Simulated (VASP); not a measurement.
# CoSi2 (Fm-3m) in VASP: further runs

CoSi2 is run at these levels: PBEsol; tasks: single point.

All numbers are computed with VASP 6.6.1; they aren't measurements. Logs are shortened: lines on timing, memory, paths and dates and some standing lists are left out, and cuts for length are marked.

## 1. The cell of the first run

Symmetry: Fm-3m, No. 225, cubic system. Conventional cell: a = 5.292 Å, b = 5.292 Å, c = 5.292 Å, α = 90.00°, β = 90.00°, γ = 90.00°. Co (site symmetry m-3m) has 8 Si at 2.29 Å within 3.0 Å. Si (site symmetry -43m) has 4 Co at 2.29 Å and 6 Si at 2.65 Å within 3.0 Å.

## 2. Single point, PBEsol, collinear spin, ferromagnetic start (12.35 Å³/atom)

Input file INCAR:

```
ALGO = Normal
EDIFF = 1E-6
ENCUT = 520
GGA = PS
ISIF = 2
ISMEAR = -1
ISPIN = 2
LASPH = T
LCHARG = F
LMAXMIX = 4
LORBIT = 11
LREAL = F
LWAVE = F
MAGMOM = 2 0 0
NBANDS = 20
NELM = 150
PREC = Accurate
SIGMA = 0.05
```

Input file KPOINTS:

```
k-points
0
Gamma
  11 11 11
```

Input file POSCAR:

```
CoSi2
1.0
    0.0000000000      2.6462455558      2.6462455558
    2.6462455558      0.0000000000      2.6462455558
    2.6462455558      2.6462455558      0.0000000000
Co Si
1 2
Direct
    0.0000000000      0.0000000000      0.0000000000
    0.2500000000      0.2500000000      0.2500000000
    0.7500000000      0.7500000000      0.7500000000
```

Potentials or basis: VASP PAW PBE potentials, release 64 (Co, Si).

Run with:

```bash
cat potpaw_PBE.64/Co/POTCAR potpaw_PBE.64/Si/POTCAR > POTCAR
mpirun -np 1 vasp_std > vasp.out
```

OUTCAR:

```text
EDIFF = 1E-6
   ENCUT = 520
   GGA = PS
   ISIF = 2
   ISMEAR = -1
   ISPIN = 2
   LASPH = T
   LORBIT = 11
   LREAL = F
   NELM = 150
   PREC = Accurate

 ion  position               nearest neighbor table
   1  0.000  0.000  0.000-   3 2.29   3 2.29   3 2.29   2 2.29   3 2.29   2 2.29   2 2.29   2 2.29

   2  0.250  0.250  0.250-   1 2.29   1 2.29   1 2.29   1 2.29   3 2.65   3 2.65   3 2.65   3 2.65
                             3 2.65   3 2.65
   3  0.750  0.750  0.750-   1 2.29   1 2.29   1 2.29   1 2.29   2 2.65   2 2.65   2 2.65   2 2.65
                             2 2.65   2 2.65

  LATTYP: Found a face centered cubic cell.
 ALAT       =     5.2924911116

  Lattice vectors:

 A1 = (   0.0000000000,   2.6462455558,   2.6462455558)
 A2 = (   2.6462455558,   0.0000000000,   2.6462455558)
 A3 = (   2.6462455558,   2.6462455558,   0.0000000000)

Analysis of symmetry for initial positions (statically):
=====================================================================
 Subroutine PRICEL returns:
 Original cell was already a primitive cell.

 Routine SETGRP: Setting up the symmetry group for a
 face centered cubic supercell.

 Subroutine GETGRP returns: Found 48 space group operations
 (whereof 48 operations were pure point group operations)
 out of a pool of 48 trial point group operations.

The static configuration has the point symmetry O_h .

Analysis of symmetry for dynamics (positions and initial velocities):
=====================================================================
 Subroutine PRICEL returns:
 Original cell was already a primitive cell.

 Routine SETGRP: Setting up the symmetry group for a
 face centered cubic supercell.

 Subroutine GETGRP returns: Found 48 space group operations
 (whereof 48 operations were pure point group operations)
 out of a pool of 48 trial point group operations.

The dynamic configuration has the point symmetry O_h .

Analysis of structural, dynamic, and magnetic symmetry:
=====================================================================
 Subroutine PRICEL returns:
 Original cell was already a primitive cell.

 Routine SETGRP: Setting up the symmetry group for a
 face centered cubic supercell.

 Subroutine GETGRP returns: Found 48 space group operations
 (whereof 48 operations were pure point group operations)
 out of a pool of 48 trial point group operations.

The overall configuration has the point symmetry O_h .

 Subroutine INISYM returns: Found 48 space group operations
 (whereof 48 operations are pure point group operations),
 and found     1 'primitive' translations

----------------------------------------------------------------------------------------

                                     Primitive cell

  volume of cell :      37.0613

  direct lattice vectors                    reciprocal lattice vectors
     0.000000000  2.646245556  2.646245556    -0.188946940  0.188946940  0.188946940
     2.646245556  0.000000000  2.646245556     0.188946940 -0.188946940  0.188946940
     2.646245556  2.646245556  0.000000000     0.188946940  0.188946940 -0.188946940

  length of vectors
     3.742356354  3.742356354  3.742356354     0.327265700  0.327265700  0.327265700

  position of ions in fractional coordinates (direct lattice)
     0.000000000  0.000000000  0.000000000
     0.250000000  0.250000000  0.250000000
     0.750000000  0.750000000  0.750000000

  ion indices of the primitive-cell ions
   primitive index   ion index
                 1           1
                 2           2
                 3           3

----------------------------------------------------------------------------------------

 KPOINTS: k-points

Automatic generation of k-mesh.
 Grid dimensions read from file:
 generate k-points for:   11   11   11

 Generating k-lattice:

  Cartesian coordinates                     Fractional coordinates (reciprocal lattice)
    -0.017176995  0.017176995  0.017176995     0.090909091  0.000000000  0.000000000
     0.017176995 -0.017176995  0.017176995     0.000000000  0.090909091  0.000000000
     0.017176995  0.017176995 -0.017176995     0.000000000  0.000000000  0.090909091

  Length of vectors
     0.029751427  0.029751427  0.029751427

  Shift w.r.t. Gamma in fractional coordinates (k-lattice)
     0.000000000  0.000000000  0.000000000

 Subroutine IBZKPT returns following result:
 ===========================================

 Found     56 irreducible k-points:

 Following reciprocal coordinates:
            Coordinates               Weight
  0.000000  0.000000  0.000000      1.000000
  0.090909  0.000000  0.000000      8.000000
  0.181818  0.000000  0.000000      8.000000
  0.272727  0.000000  0.000000      8.000000
  0.363636  0.000000  0.000000      8.000000
  0.454545  0.000000  0.000000      8.000000
[... 16 lines left out ...]
 -0.272727  0.181818  0.000000     24.000000
 -0.181818  0.181818  0.000000     12.000000
 [... further k-points ...]
   k-points           NKPTS =     56   k-points in BZ     NKDIM =     56   number of bands    NBANDS=     20
   number of dos      NEDOS =    301   number of ions     NIONS =      3
   total plane-waves  NPLWV =  21952
   dimension x,y,z NGX =    28 NGY =   28 NGZ =   28
   dimension x,y,z NGXF=    56 NGYF=   56 NGZF=   56
   ions per type =               1   2
   NGX,Y,Z   is equivalent  to a cutoff of  12.44, 12.44, 12.44 a.u.
   NGXF,Y,Z  is equivalent  to a cutoff of  24.88, 24.88, 24.88 a.u.
 SYSTEM =  unknown system
   PREC   = accura    normal or accurate (medium, high low for compatibility)
   ISTART =      0    job   : 0-new  1-cont  2-samecut
   ICHARG =      2    charge: 1-file 2-atom 10-const
   ISPIN  =      2    spin polarized calculation?
   LNONCOLLINEAR =      F non collinear calculations
   LSORBIT =      F    spin-orbit coupling
   LASPH  =      T    aspherical Exc in radial PAW
   ENCUT  =  520.0 eV  38.22 Ry    6.18 a.u.   6.96  6.96  6.96*2*pi/ulx,y,z
   NELM   =    150;   NELMIN=  2; NELMDL= -5     # of ELM steps
   EDIFF  = 0.1E-05   stopping-criterion for ELM
   LREAL  =      F    real-space projection
   EDIFFG = 0.1E-04   stopping-criterion for IOM
   NSW    =      0    number of steps for IOM
   IBRION =     -1    ionic relax: 0-MD 1-quasi-New 2-CG
   NFREE  =      0    steps in history (QN), initial steepest desc. (CG)
   ISIF   =      2    stress and relaxation
   ISYM   =      2    0-nonsym 1-usesym 2-fastsym
   POTIM  = 0.5000    time-step for ionic-motion
   TEBEG  =    0.0;   TEEND  =   0.0 temperature during run
   PSTRESS=    0.0 pullay stress
   NELECT =      17.0000    total number of electrons
   NUPDOWN=      -1.0000    fix difference up-down
   EMIN   =  10.00;   EMAX   =-10.00  energy-range for DOS
   EFERMI =   0.00;   METHOD = LEGACY
   ISMEAR =    -1;   SIGMA  =   0.05  broadening in eV -4-tet -1-fermi 0-gaus
   EFERMI_NEDOS =   21; number of points for ismear=-14 and -15
   IALGO  =     38    algorithm
   IMIX   =      4    mixing-type and parameters
     AMIX     =   0.40;   BMIX     =  1.00
     AMIX_MAG =   1.60;   BMIX_MAG =  1.00
  volume/ion in A,a.u.               =      12.35        83.37
  Fermi-wavevector in a.u.,A,eV,Ry     =   1.262557  2.385887 21.688370  1.594050
  Thomas-Fermi vector in A             =   2.395959
   LORBIT       =     11    0 simple, 1 ext, 2 COOP (PROOUT), +10 PAW based schemes
   GGA     = PS    functional components
   LHFCALC =     F    Hartree Fock is set to
   AEXX    =    0.0000 exact exchange contribution
   IVDW    =     0    specifies the selected vdW correction
   LEPSILON=     F    determine dielectric tensor
   LRPA    =     F    only Hartree local field effects (RPA)
 spin polarized calculation
  energy-cutoff  :      520.00
  volume of cell :       37.06
 maximum number of plane-waves:      1010
   NGX = 13   NGY = 13   NGZ = 13

 number of electron      17.0000007 magnetization      -0.0005686

 number of electron      17.0000007 magnetization       0.0001264

 Free energy of the ion-electron system (eV)
  ---------------------------------------------------
  ext. energy  EPLUGINS =         0.00000000
  ---------------------------------------------------
  free energy    TOTEN  =       -20.98446981 eV

  energy without entropy =      -20.97700830  energy(sigma->0) =      -20.98073906

 E-fermi :  10.4846     XC(G=0): -12.0203

 val. band max:       10.4694861843   @ k =  -0.2727   0.2727   0.0000
 cond. band min:      10.5104482398   @ k =   0.3636   0.1818   0.0000
 fundamental gap:      0.0409620555
 Fermi energy:        10.4846387227

 spin component 1

 k-point     1 :       0.0000    0.0000    0.0000
  band No.  band energies     occupation
      1      -2.9136      1.00000
      2       6.2408      1.00000
      3       6.2408      1.00000
      4       6.2408      1.00000
      5       8.4583      1.00000
      6       8.4583      1.00000
[... 12 lines left out ...]
     19      20.9787      0.00000
     20      26.0823      0.00000
[... 507 lines left out ...]
 k-point    24 :      -0.1818    0.1818    0.0000
  band No.  band energies     occupation
      1      -1.5604      1.00000
      2       4.2191      1.00000
      3       5.8800      1.00000
      4       6.8947      1.00000
      5       7.8234      1.00000
      6       8.5944      1.00000
[... 12 lines left out ...]
     19      24.9357      0.00000
     20      26.7666      0.00000

 [... further k-points ...]

 spin component 2

 k-point     1 :       0.0000    0.0000    0.0000
  band No.  band energies     occupation
      1      -2.9136      1.00000
      2       6.2408      1.00000
      3       6.2408      1.00000
      4       6.2408      1.00000
      5       8.4583      1.00000
      6       8.4583      1.00000
[... 12 lines left out ...]
     19      20.9788      0.00000
     20      26.0823      0.00000
[... 507 lines left out ...]
 k-point    24 :      -0.1818    0.1818    0.0000
  band No.  band energies     occupation
      1      -1.5605      1.00000
      2       4.2191      1.00000
      3       5.8799      1.00000
      4       6.8947      1.00000
      5       7.8233      1.00000
      6       8.5944      1.00000
[... 12 lines left out ...]
     19      24.9356      0.00000
     20      26.7667      0.00000

 [... further k-points ...]
[... 5 lines left out ...]
  --------------------------------------------------------------------------------------
  -------------------------------------------------------------------------------------
  Total        0.5354811      0.5354811      0.5354811      0.0000000      0.0000000      0.0000000
  in kB       23.1491110     23.1491110     23.1491110      0.0000000      0.0000000      0.0000000
  external PRESSURE =      23.1491110 kB  Pullay stress =       0.0000000 kB

 VOLUME and BASIS-vectors are now :
 -----------------------------------------------------------------------------
  energy-cutoff  :      520.00
  volume of cell :       37.06
      direct lattice vectors                 reciprocal lattice vectors
     0.000000000  2.646245556  2.646245556    -0.188946940  0.188946940  0.188946940
     2.646245556  0.000000000  2.646245556     0.188946940 -0.188946940  0.188946940
     2.646245556  2.646245556  0.000000000     0.188946940  0.188946940 -0.188946940

 POSITION                                       TOTAL-FORCE (eV/Angst)
 -----------------------------------------------------------------------------------
      0.00000      0.00000      0.00000        -0.000000      0.000000      0.000000
      1.32312      1.32312      1.32312        -0.000000     -0.000000     -0.000000
      3.96937      3.96937      3.96937         0.000000      0.000000      0.000000
 -----------------------------------------------------------------------------------
    total drift:                               -0.000000     -0.000000      0.000000

  FREE ENERGIE OF THE ION-ELECTRON SYSTEM (eV)
  ---------------------------------------------------
  free  energy   TOTEN  =       -20.9844698085 eV

  energy  without entropy=      -20.9770083049  energy(sigma->0) =      -20.98073906

 total charge

# of ion       s       p       d       tot
------------------------------------------
    1        0.562   0.765   7.640   8.967
    2        0.716   0.895   0.000   1.611
    3        0.716   0.895   0.000   1.611
--------------------------------------------------
tot          1.994   2.556   7.640  12.190

 magnetization (x)

# of ion       s       p       d       tot
------------------------------------------
    1       -0.000   0.000  -0.000  -0.000
    2        0.000  -0.000   0.000   0.000
    3        0.000  -0.000   0.000   0.000
--------------------------------------------------
tot         -0.000  -0.000  -0.000  -0.000
```

Wall time 50 s (1 thread of AMD EPYC 9R45 (Zen 5), shared host); peak memory 0.18 GiB.

What came out:

| Item | Value |
| --- | --- |
| Free energy | -20.9845 eV |
| Pressure | 2.3 GPa |
| Net moment | 0.00 μB per cell |
| Valence electrons inside the program's atomic spheres | Co 8.97; Si 1.61 |

Caveat: the moments typed at the start vanished in this run; the PAW data sets were made with another functional, which shifts forces and pressure a little.

## 3. Single point, PBEsol, collinear spin, ferromagnetic start (12.74 Å³/atom)

This run uses another cell than the first one, of 12.74 Å³/atom.

Input file INCAR:

```
PREC     = Accurate       # precision mode
ENCUT    = 520            # plane-wave cutoff, eV
EDIFF    = 1E-7           # SCF threshold, eV
ISMEAR   = -1             # smearing method
SIGMA    = 0.05           # smearing width, eV
LREAL    = F              # projectors in reciprocal space
LASPH    = T              # aspherical terms in the spheres
NELM     = 150            # most SCF steps
ALGO     = Normal         # electronic algorithm
ISIF     = 2              # what is computed and relaxed
LWAVE    = F              # write WAVECAR
LCHARG   = F              # write CHGCAR
ISPIN    = 2              # spin polarisation
MAGMOM   = 2 0 0          # initial moments
LORBIT   = 11             # projections on sites
LMAXMIX  = 4              # l up to which the mixer works
GGA      = PS             # functional
NBANDS   = 20             # bands
```

Input file KPOINTS:

```
Automatic mesh
0
Gamma
  11 11 11
```

Input file POSCAR:

```
CoSi2
1.0
    0.0000000000      2.6735283611      2.6735283611
    2.6735283611      0.0000000000      2.6735283611
    2.6735283611      2.6735283611      0.0000000000
Co Si
1 2
Direct
    0.0000000000      0.0000000000      0.0000000000
    0.2500000000      0.2500000000      0.2500000000
    0.7500000000      0.7500000000      0.7500000000
```

Potentials or basis: VASP PAW PBE potentials, release 64 (Co, Si).

Run with:

```bash
cat potpaw_PBE.64/Co/POTCAR potpaw_PBE.64/Si/POTCAR > POTCAR
mpirun -np 1 vasp_std > vasp.out
```

It took 53 s on 1 thread of AMD EPYC 9R45 (Zen 5), shared host; peak memory 0.18 GiB.

Results (log left out):

| Property | Result |
| --- | --- |
| Free energy | -20.9794 eV |
| Pressure | -3.6 GPa |
| Net moment | 0.00 μB per cell |
| Valence electrons inside the program's atomic spheres | Co 8.88; Si 1.59 |

Levels at points of the mesh, in eV from the Fermi level:
Spin up:
| k point | band 5 | band 6 | band 7 | band 8 | band 9 | band 10 | band 11 | band 12 | band 13 | band 14 |
| --- | --- | --- | --- | --- | --- | --- | --- | --- | --- | --- |
| (0.00, 0.00, 0.00) | -1.92 | -1.92 | 0.84 | 3.43 | 3.43 | 3.43 | 3.45 | 3.45 | 3.45 | 5.68 |
Spin down:
```csv
k point,band 6,band 7,band 8,band 9,band 10,band 11,band 12,band 13
"(0.00, 0.00, 0.00)",-1.92,0.84,3.43,3.43,3.43,3.45,3.45,3.45
```

Caveat: the cell stands under tension; the moments typed at the start vanished in this run; the PAW data sets were made with another functional, which shifts forces and pressure a little.

[end of part 1 of 3]
